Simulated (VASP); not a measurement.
# Ga2TeS5 (Cmcm) in VASP: a series of runs

Runs on Ga2TeS5. Level: PBE. Tasks: relaxation of cell and atoms, single point.

All numbers are computed with VASP 6.6.1; they aren't measurements. Logs are shortened: lines on timing, memory, paths and dates and some standing lists are left out, and cuts for length are marked.

## (1) The cell of the first run

It takes space group Cmcm (No. 63, orthorhombic). The conventional cell has a = 4.680 Å, b = 12.300 Å, c = 12.570 Å, α = 90.00°, β = 90.00°, γ = 90.00°. Ga (site symmetry m) has 6 S at 2.38 to 2.72 Å within 3.1 Å. Within 3.2 Å of Te (site symmetry m2m) lie 6 S at 2.42 to 2.70 Å. Within 3.4 Å of S (site symmetry m) lie 2 Ga at 2.38 to 2.44 Å and 1 Te at 2.42 Å and 3 S at 3.14 to 3.39 Å. S (site symmetry m) has 3 Ga at 2.44 to 2.70 Å and 1 Te at 2.70 Å and 5 S at 3.25 to 3.31 Å within 3.4 Å. Within 3.4 Å of S (site symmetry m2m) lie 2 Te at 2.49 Å and 2 Ga at 2.72 Å and 4 S at 3.31 Å.

## (2) Relaxation of cell and atoms, PBE

INCAR reads:

```
SYSTEM = Ga2TeS5
  PREC = Accurate
  ENCUT = 500
  EDIFF = 1E-7
  ISMEAR = 0
  SIGMA = 0.15
  LREAL = .False.
  LASPH = .True.
  NELM = 120
  ALGO = Normal
  ISIF = 3
  LWAVE = .False.
  LCHARG = .False.
  GGA = PE
  IBRION = 2
  NSW = 36
  EDIFFG = -0.08
  GGA_COMPAT = .False.
  NELMIN = 4
```

KPOINTS reads:

```
Automatic mesh
0
Gamma
  3 3 1
  0 0 0
```

POSCAR reads:

```
Ga2TeS5
1.0
    2.3400000000     -6.1500000000      0.0000000000
    2.3400000000      6.1500000000      0.0000000000
    0.0000000000      0.0000000000     12.5700000000
Ga Te S
4 2 10
Direct
    0.8650000000      0.1350000000      0.0600000000
    0.8650000000      0.1350000000      0.4400000000
    0.1350000000      0.8650000000      0.5600000000
    0.1350000000      0.8650000000      0.9400000000
    0.1900000000      0.8100000000      0.2500000000
    0.8100000000      0.1900000000      0.7500000000
    0.0500000000      0.9500000000      0.1150000000
    0.0500000000      0.9500000000      0.3850000000
    0.9500000000      0.0500000000      0.6150000000
    0.9500000000      0.0500000000      0.8850000000
    0.6900000000      0.3100000000      0.9300000000
    0.6900000000      0.3100000000      0.5700000000
    0.3100000000      0.6900000000      0.0700000000
    0.3100000000      0.6900000000      0.4300000000
    0.7600000000      0.2400000000      0.2500000000
    0.2400000000      0.7600000000      0.7500000000
```

Potentials or basis: VASP PAW PBE potentials, release 64 (Ga_d, Te, S).

On the command line:

```bash
$ cat potpaw_PBE.64/Ga_d/POTCAR potpaw_PBE.64/Te/POTCAR potpaw_PBE.64/S/POTCAR > POTCAR
$ mpirun -np 1 vasp_std > vasp.out
```

OUTCAR:

```text
SYSTEM = Ga2TeS5
   PREC = Accurate
   ENCUT = 500
   EDIFF = 1E-7
   ISMEAR = 0
   LREAL = .False.
   LASPH = .True.
   NELM = 120
   ISIF = 3
   GGA = PE
   IBRION = 2
   NSW = 36
   EDIFFG = -0.08
   NELMIN = 4

 ion  position               nearest neighbor table
   1  0.865  0.135  0.060-   7 2.38  10 2.44  13 2.44  13 2.44  11 2.70  15 2.72
   2  0.865  0.135  0.440-   8 2.38   9 2.44  14 2.44  14 2.44  12 2.70  15 2.72
   3  0.135  0.865  0.560-   9 2.38   8 2.44  12 2.44  12 2.44  14 2.70  16 2.72
   4  0.135  0.865  0.940-  10 2.38   7 2.44  11 2.44  11 2.44  13 2.70  16 2.72
   5  0.190  0.810  0.250-   7 2.42   8 2.42  15 2.49  15 2.49  14 2.70  13 2.70
   6  0.810  0.190  0.750-   9 2.42  10 2.42  16 2.49  16 2.49  12 2.70  11 2.70
   7  0.050  0.950  0.115-   1 2.38   5 2.42   4 2.44
   8  0.050  0.950  0.385-   2 2.38   5 2.42   3 2.44
   9  0.950  0.050  0.615-   3 2.38   6 2.42   2 2.44
  10  0.950  0.050  0.885-   4 2.38   6 2.42   1 2.44
  11  0.690  0.310  0.930-   4 2.44   4 2.44   6 2.70   1 2.70
  12  0.690  0.310  0.570-   3 2.44   3 2.44   6 2.70   2 2.70
  13  0.310  0.690  0.070-   1 2.44   1 2.44   5 2.70   4 2.70
  14  0.310  0.690  0.430-   2 2.44   2 2.44   5 2.70   3 2.70
  15  0.760  0.240  0.250-   5 2.49   5 2.49   2 2.72   1 2.72
  16  0.240  0.760  0.750-   6 2.49   6 2.49   4 2.72   3 2.72

  LATTYP: Found a base centered orthorhombic cell.
 ALAT       =     4.6800000000
 B/A-ratio  =     2.6282051282
 C/A-ratio  =     2.6858974359

  Lattice vectors:

 A1 = (   2.3400000000,  -6.1500000000,   0.0000000000)
 A2 = (   2.3400000000,   6.1500000000,   0.0000000000)
 A3 = (   0.0000000000,   0.0000000000,  12.5700000000)

Analysis of symmetry for initial positions (statically):
=====================================================================
 Subroutine PRICEL returns:
 Original cell was already a primitive cell.

 Routine SETGRP: Setting up the symmetry group for a
 base centered orthorhombic supercell.

 Subroutine GETGRP returns: Found  8 space group operations
 (whereof  4 operations were pure point group operations)
 out of a pool of  8 trial point group operations.

The static configuration has the point symmetry C_2h.
 The point group associated with its full space group is D_2h.

Analysis of symmetry for dynamics (positions and initial velocities):
=====================================================================
 Subroutine PRICEL returns:
 Original cell was already a primitive cell.

 Routine SETGRP: Setting up the symmetry group for a
 base centered orthorhombic supercell.

 Subroutine GETGRP returns: Found  8 space group operations
 (whereof  4 operations were pure point group operations)
 out of a pool of  8 trial point group operations.

The dynamic configuration has the point symmetry C_2h.
 The point group associated with its full space group is D_2h.

 Subroutine INISYM returns: Found  8 space group operations
 (whereof  4 operations are pure point group operations),
 and found     1 'primitive' translations

----------------------------------------------------------------------------------------

                                     Primitive cell

  volume of cell :     361.7897

  direct lattice vectors                    reciprocal lattice vectors
     2.340000000 -6.150000000  0.000000000     0.213675214 -0.081300813  0.000000000
     2.340000000  6.150000000  0.000000000     0.213675214  0.081300813  0.000000000
     0.000000000  0.000000000 12.570000000     0.000000000  0.000000000  0.079554495

  length of vectors
     6.580129178  6.580129178 12.570000000     0.228619595  0.228619595  0.079554495

  position of ions in fractional coordinates (direct lattice)
     0.865000000  0.135000000  0.060000000
     0.865000000  0.135000000  0.440000000
     0.135000000  0.865000000  0.560000000
     0.135000000  0.865000000  0.940000000
     0.190000000  0.810000000  0.250000000
     0.810000000  0.190000000  0.750000000
[... 8 lines left out ...]
     0.760000000  0.240000000  0.250000000
     0.240000000  0.760000000  0.750000000

  ion indices of the primitive-cell ions
   primitive index   ion index
                 1           1
                 2           2
                 3           3
                 4           4
                 5           5
                 6           6
[... 8 lines left out ...]
                15          15
                16          16

----------------------------------------------------------------------------------------

 KPOINTS: Automatic mesh

Automatic generation of k-mesh.
 Grid dimensions read from file:
 generate k-points for:    3    3    1

 Generating k-lattice:

  Cartesian coordinates                     Fractional coordinates (reciprocal lattice)
     0.071225071 -0.027100271  0.000000000     0.333333333  0.000000000  0.000000000
     0.071225071  0.027100271  0.000000000     0.000000000  0.333333333  0.000000000
     0.000000000  0.000000000  0.079554495     0.000000000  0.000000000  1.000000000

  Length of vectors
     0.076206532  0.076206532  0.079554495

  Shift w.r.t. Gamma in fractional coordinates (k-lattice)
     0.000000000  0.000000000  0.000000000

 Subroutine IBZKPT returns following result:
 ===========================================

 Found      4 irreducible k-points:

 Following reciprocal coordinates:
            Coordinates               Weight
  0.000000  0.000000  0.000000      1.000000
  0.333333  0.000000  0.000000      4.000000
  0.333333  0.333333  0.000000      2.000000
 -0.333333  0.333333  0.000000      2.000000
   k-points           NKPTS =      4   k-points in BZ     NKDIM =      4   number of bands    NBANDS=     74
   number of dos      NEDOS =    301   number of ions     NIONS =     16
   total plane-waves  NPLWV = 221184
   dimension x,y,z NGX =    48 NGY =   48 NGZ =   96
   dimension x,y,z NGXF=    96 NGYF=   96 NGZF=  192
   ions per type =               4   2  10
   NGX,Y,Z   is equivalent  to a cutoff of  12.13, 12.13, 12.70 a.u.
   NGXF,Y,Z  is equivalent  to a cutoff of  24.25, 24.25, 25.39 a.u.
 SYSTEM =  Ga2TeS5
   PREC   = accura    normal or accurate (medium, high low for compatibility)
   ISTART =      0    job   : 0-new  1-cont  2-samecut
   ICHARG =      2    charge: 1-file 2-atom 10-const
   ISPIN  =      1    spin polarized calculation?
   LNONCOLLINEAR =      F non collinear calculations
   LSORBIT =      F    spin-orbit coupling
   LASPH  =      T    aspherical Exc in radial PAW
   ENCUT  =  500.0 eV  36.75 Ry    6.06 a.u.  12.00 12.00 22.92*2*pi/ulx,y,z
   NELM   =    120;   NELMIN=  4; NELMDL= -5     # of ELM steps
   EDIFF  = 0.1E-06   stopping-criterion for ELM
   LREAL  =      F    real-space projection
   EDIFFG = -.8E-01   stopping-criterion for IOM
   NSW    =     36    number of steps for IOM
   IBRION =      2    ionic relax: 0-MD 1-quasi-New 2-CG
   NFREE  =      1    steps in history (QN), initial steepest desc. (CG)
   ISIF   =      3    stress and relaxation
   ISYM   =      2    0-nonsym 1-usesym 2-fastsym
   POTIM  = 0.5000    time-step for ionic-motion
   TEBEG  =    0.0;   TEEND  =   0.0 temperature during run
   PSTRESS=    0.0 pullay stress
   NELECT =     124.0000    total number of electrons
   NUPDOWN=      -1.0000    fix difference up-down
   EMIN   =  10.00;   EMAX   =-10.00  energy-range for DOS
   EFERMI =   0.00;   METHOD = LEGACY
   ISMEAR =     0;   SIGMA  =   0.15  broadening in eV -4-tet -1-fermi 0-gaus
   EFERMI_NEDOS =   21; number of points for ismear=-14 and -15
   IALGO  =     38    algorithm
   IMIX   =      4    mixing-type and parameters
     AMIX     =   0.40;   BMIX     =  1.00
     AMIX_MAG =   1.60;   BMIX_MAG =  1.00
  volume/ion in A,a.u.               =      22.61       152.59
  Fermi-wavevector in a.u.,A,eV,Ry     =   1.145680  2.165021 17.858770  1.312583
  Thomas-Fermi vector in A             =   2.282367
   LORBIT       =      0    0 simple, 1 ext, 2 COOP (PROOUT), +10 PAW based schemes
   GGA     = PE    functional components
   LHFCALC =     F    Hartree Fock is set to
   AEXX    =    0.0000 exact exchange contribution
   IVDW    =     0    specifies the selected vdW correction
   LEPSILON=     F    determine dielectric tensor
   LRPA    =     F    only Hartree local field effects (RPA)
 conjugate gradient relaxation of ions
 non-spin polarized calculation
 Gauss-broadening in eV      SIGMA  =   0.15
  energy-cutoff  :      500.00
  volume of cell :      361.79
 maximum number of plane-waves:      9214
   NGX = 23   NGY = 23   NGZ = 45

--------------------------------------- Ionic step        1  -------------------------------------------

 number of electron     124.0000044 magnetization

 Free energy of the ion-electron system (eV)
  ---------------------------------------------------
  ext. energy  EPLUGINS =         0.00000000
  ---------------------------------------------------
  free energy    TOTEN  =       -60.62964320 eV

  energy without entropy =      -60.62128532  energy(sigma->0) =      -60.62546426

 E-fermi :   4.3210     XC(G=0):  -9.2478

 val. band max:        4.1405523014   @ k =   0.3333   0.3333   0.0000
 cond. band min:       4.4632181299   @ k =   0.0000   0.0000   0.0000
 fundamental gap:      0.3226658284
 Fermi energy:         4.3210248646

 k-point     1 :       0.0000    0.0000    0.0000
  band No.  band energies     occupation
      1     -11.2221      2.00000
      2     -11.0288      2.00000
      3     -10.8200      2.00000
      4     -10.8058      2.00000
      5     -10.7886      2.00000
      6     -10.7846      2.00000
[... 440 lines left out ...]
  FREE ENERGIE OF THE ION-ELECTRON SYSTEM (eV)
  ---------------------------------------------------
  free  energy   TOTEN  =       -61.2965078479 eV

  energy  without entropy=      -61.2947937246  energy(sigma->0) =      -61.29565079

[... ionic steps 4 to 13 ...]

--------------------------------------- Ionic step       14  -------------------------------------------

 number of electron     123.9999976 magnetization

------------------------ aborting loop because EDIFF is reached ----------------------------------------

  FORCE on cell =-STRESS in cart. coord.  units (eV):
  Direction    XX          YY          ZZ          XY          YZ          ZX
  --------------------------------------------------------------------------------------
  -------------------------------------------------------------------------------------
  Total        0.4191989     -0.5416684      0.2282425      0.0000000     -0.0000000      0.0000000
  in kB        1.7715577     -2.2891208      0.9645656      0.0000000     -0.0000000      0.0000000
  external PRESSURE =       0.1490008 kB  Pullay stress =       0.0000000 kB
[... 85 lines left out ...]
  energy  without entropy=      -62.0200026440  energy(sigma->0) =      -62.02000868

--------------------------------------- Ionic step       16  -------------------------------------------

 number of electron     124.0000004 magnetization

 Free energy of the ion-electron system (eV)
  ---------------------------------------------------
  ext. energy  EPLUGINS =         0.00000000
  ---------------------------------------------------
  free energy    TOTEN  =       -62.02705353 eV

  energy without entropy =      -62.02703607  energy(sigma->0) =      -62.02704480

 E-fermi :   3.7921     XC(G=0):  -9.0275

 val. band max:        3.3763097689   @ k =   0.3333   0.3333   0.0000
 cond. band min:       4.2019992865   @ k =   0.0000   0.0000   0.0000
 fundamental gap:      0.8256895176
 Fermi energy:         3.7921460773

 k-point     1 :       0.0000    0.0000    0.0000
  band No.  band energies     occupation
      1     -11.3286      2.00000
      2     -11.3256      2.00000
      3     -11.3180      2.00000
      4     -11.2469      2.00000
      5     -11.2357      2.00000
      6     -11.1954      2.00000
[... 340 lines left out ...]
  FREE ENERGIE OF THE ION-ELECTRON SYSTEM (eV)
  ---------------------------------------------------
  free  energy   TOTEN  =       -62.0270535295 eV

  energy  without entropy=      -62.0270360749  energy(sigma->0) =      -62.02704480

 reached required accuracy - stopping structural energy minimisation
```

Run time: 28 min. Hardware: 1 thread of Oxide Virtual Turin-like, shared host; peak memory 0.56 GiB.

Results:

| Property | Result |
| --- | --- |
| Free energy | -62.0271 eV |
| Relaxed volume | 23.77 Å³/atom |
| Relaxed cell | a = 6.642 Å, b = 6.642 Å, c = 12.104 Å, α = 90.00°, β = 90.00°, γ = 134.58° |
| Space group after relaxing (to 0.1 Å) | Cmcm (No. 63) |
| Energy gained by relaxing | 87.3 meV/atom |
| Ionic steps | 16 |
| Pressure after relaxing | -0.2 GPa |
| Largest force after relaxing | 0.054 eV/Å |
| Band gap on the k mesh | 0.83 eV (least direct gap 1.02 eV) |

Forces in eV/Å, atoms in the order of the input:
```
Ga   0.000 -0.006  0.040
Ga   0.000 -0.006 -0.040
Ga   0.000  0.006  0.040
Ga   0.000  0.006 -0.040
Te   0.000 -0.025  0.000
Te   0.000  0.025  0.000
S    0.000 -0.007 -0.005
S    0.000 -0.007  0.005
S    0.000  0.007 -0.005
S    0.000  0.007  0.005
S    0.000  0.050 -0.020
S    0.000  0.050  0.020
S    0.000 -0.050  0.020
S    0.000 -0.050 -0.020
S    0.000  0.022  0.000
S    0.000 -0.022  0.000
```

Step by step:
```
step  energy change (eV)  largest force (eV/Å)  pressure (GPa)  volume (Å³)
   1              0.0000                1.3694            4.80       361.79
   2             -0.6334                0.4034           -2.15       398.35
   3             -0.6669                0.4565           -0.93       391.02
   4             -0.8242                0.4398           -0.39       387.03
   5             -0.8600                0.5721            0.19       384.34
   6             -0.9887                0.4694            0.11       383.60
   7             -1.1993                0.4825            0.30       381.28
   8             -1.2973                0.2673           -0.55       385.05
   9             -1.2980                0.2596           -0.61       385.41
  10             -1.3446                0.3556            0.48       378.27
  11             -1.3446                0.3526            0.47       378.32
  12             -1.3687                0.1597           -0.15       379.23
  13             -1.3713                0.1181           -0.01       379.02
  14             -1.3825                0.0928            0.01       379.12
  15             -1.3904                0.1306            0.06       379.28
  16             -1.3974                0.0541           -0.18       380.36
```

Final structure:
```
Ga Te S
1.0
     2.56430   -6.12723    0.00000
     2.56430    6.12723    0.00000
     0.00000    0.00000   12.10405
Ga Te S
4 2 10
Direct
  0.84483 0.15517 0.04783
  0.84483 0.15517 0.45217
  0.15517 0.84483 0.54783
  0.15517 0.84483 0.95217
  0.19741 0.80259 0.25000
  0.80259 0.19741 0.75000
  0.04621 0.95379 0.11361
  0.04621 0.95379 0.38639
  0.95379 0.04621 0.61361
  0.95379 0.04621 0.88639
  0.67853 0.32147 0.94895
  0.67853 0.32147 0.55105
  0.32147 0.67853 0.05105
  0.32147 0.67853 0.44895
  0.77101 0.22899 0.25000
  0.22899 0.77101 0.75000
```

Caveat: the k points lie up to 0.52 Å⁻¹ apart in the final cell; spin-orbit coupling is left out, which moves the levels of the heavy elements; the relaxation stopped at a loose force limit of 0.08 eV/Å, so its end isn't a converged minimum.

## (3) Single point, PBE

This run uses another cell than the first one, of 23.66 Å³/atom.

INCAR reads:

```
SYSTEM = Ga2TeS5
PREC = Accurate
ENCUT = 500
EDIFF = 1E-6
ISMEAR = 0
SIGMA = 0.1
LREAL = .False.
LASPH = .True.
NELM = 120
ALGO = Normal
ISIF = 2
LWAVE = .False.
LCHARG = .False.
GGA = PE
NBANDS = 76
GGA_COMPAT = .False.
```

KPOINTS reads:

```
regular mesh
0
Gamma
  4 4 2
  0 0 0
```

POSCAR reads:

```
Ga2TeS5
1.0
    2.5673591058     -6.0970750532      0.0000000000
    2.5673591058      6.0970750532      0.0000000000
    0.0000000000      0.0000000000     12.0894052714
Ga Te S
4 2 10
Direct
    0.8445832827      0.1554167173      0.5492803959
    0.8445832827      0.1554167173      0.9507196041
    0.1554167173      0.8445832827      0.0492803959
    0.1554167173      0.8445832827      0.4507196041
    0.1981401946      0.8018598054      0.7500000000
    0.8018598054      0.1981401946      0.2500000000
    0.0464254407      0.9535745593      0.6133256756
    0.0464254407      0.9535745593      0.8866743244
    0.9535745593      0.0464254407      0.1133256756
    0.9535745593      0.0464254407      0.3866743244
    0.6777437838      0.3222562162      0.4491165448
    0.6777437838      0.3222562162      0.0508834552
    0.3222562162      0.6777437838      0.5508834552
    0.3222562162      0.6777437838      0.9491165448
    0.7693617433      0.2306382567      0.7500000000
    0.2306382567      0.7693617433      0.2500000000
```

Potentials or basis: VASP PAW PBE potentials, release 64 (Ga_d, Te, S).

On the command line:

```bash
$ cat potpaw_PBE.64/Ga_d/POTCAR potpaw_PBE.64/Te/POTCAR potpaw_PBE.64/S/POTCAR > POTCAR
$ mpirun -np 1 vasp_std > vasp.out
```

Run time: 12 min. Hardware: 1 thread of Oxide Virtual Turin-like, shared host; peak memory 0.63 GiB.

Results (log left out):

```yaml
Free_energy: -61.8302 eV
Pressure: 0.1 GPa
Largest_force: 0.191 eV/Å
Band_gap_on_the_k_mesh: 0.62 eV (least direct gap 0.85 eV)
```

Forces on the atoms (eV/Å):
```
Ga   0.000 -0.045  0.032
Ga   0.000 -0.045 -0.032
Ga   0.000  0.045  0.032
Ga   0.000  0.045 -0.032
Te   0.000  0.018  0.000
Te   0.000 -0.018  0.000
S    0.000  0.116 -0.068
S    0.000  0.116  0.068
S    0.000 -0.116 -0.068
S    0.000 -0.116  0.068
S    0.000  0.093 -0.024
S    0.000  0.093  0.024
S    0.000 -0.093  0.024
S    0.000 -0.093 -0.024
S    0.000 -0.191  0.000
S    0.000  0.191  0.000
```

Stress tensor (GPa, compression positive):
```
 0.06  0.00  0.00
 0.00  0.42  0.00
 0.00  0.00 -0.18
```

Levels at points of the mesh, in eV from the valence-band top:
| k point | band 58 | band 59 | band 60 | band 61 | band 62 | band 63 | band 64 | band 65 | band 66 | band 67 |
| --- | --- | --- | --- | --- | --- | --- | --- | --- | --- | --- |
| (0.00, 0.00, 0.00) | -1.00 | -0.86 | -0.85 | -0.76 | -0.71 | 0.66 | 0.67 | 1.80 | 2.40 | 2.46 |
| (0.50, 0.00, 0.00) | -0.82 | -0.76 | -0.62 | -0.54 | -0.05 | 0.80 | 1.18 | 1.82 | 2.01 | 2.29 |
| (0.50, 0.50, 0.00) | -1.07 | -0.86 | -0.85 | -0.74 | -0.17 | 1.04 | 1.21 | 1.54 | 1.57 | 1.93 |
| (0.00, 0.00, 0.50) | -1.05 | -0.84 | -0.84 | -0.26 | -0.26 | 0.73 | 0.73 | 1.76 | 1.76 | 2.49 |
| (0.50, 0.00, 0.50) | -0.85 | -0.76 | -0.76 | -0.09 | -0.09 | 1.00 | 1.00 | 1.88 | 1.88 | 2.21 |
| (0.50, 0.50, 0.50) | -1.09 | -0.88 | -0.88 | -0.75 | -0.75 | 1.23 | 1.23 | 1.47 | 1.47 | 2.51 |

Caveat: spin-orbit coupling is left out, which moves the levels of the heavy elements. A k mesh can miss the band edges.
